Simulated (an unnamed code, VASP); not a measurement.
One calculation of CaO, two programs

```
Ca O
1.0
     0.00000    2.44550    2.37357
     2.44550    0.00000    2.37357
     2.44550    2.44550    0.00000
Ca O
1 1
Direct
  0.00000 0.00000 0.00000
  0.50000 0.50000 0.50000
```

Change from the starting cell: epitaxial_xy strain +2.0%.

Alike in both runs: task single point; functional HSE06; k mesh 6 × 6 × 6; no spin polarisation.

```csv
,VASP,unnamed code
version,VASP 6.6.1,unnamed code
potentials or method,"VASP PAW PBE potentials, release 64 (Ca_sv, O)","plane waves, PAW"
plane-wave cutoff (eV),520,420
occupations,"gaussian, width 0.01 eV",fixed
valence electrons in the cell,16,16
```

The unnamed code gave:

- gap on the k mesh at the Fermi level (eV): 5.21
- pressure (GPa): -2.8
- traceless stress, the component that is largest in VASP (GPa): 2.85

Problem. Estimate VASP's values.

Solution. gap on the k mesh at the Fermi level (eV): 5.20; pressure (GPa): -2.1; traceless stress, the component that is largest in VASP (GPa): 3.01.

The unnamed code's warnings: stress exchange threshold loose, stress scf threshold loose.

How long it took:

- unnamed code: 55 s of wall time on 1 NVIDIA H100 GPU, with 2 threads of an AMD EPYC 7R13 (Zen 3).

Each run was timed once on a host shared with other jobs, which can slow it. A time includes anything else that the run computed. The unnamed code was a development build. These times show the scale of the cost.
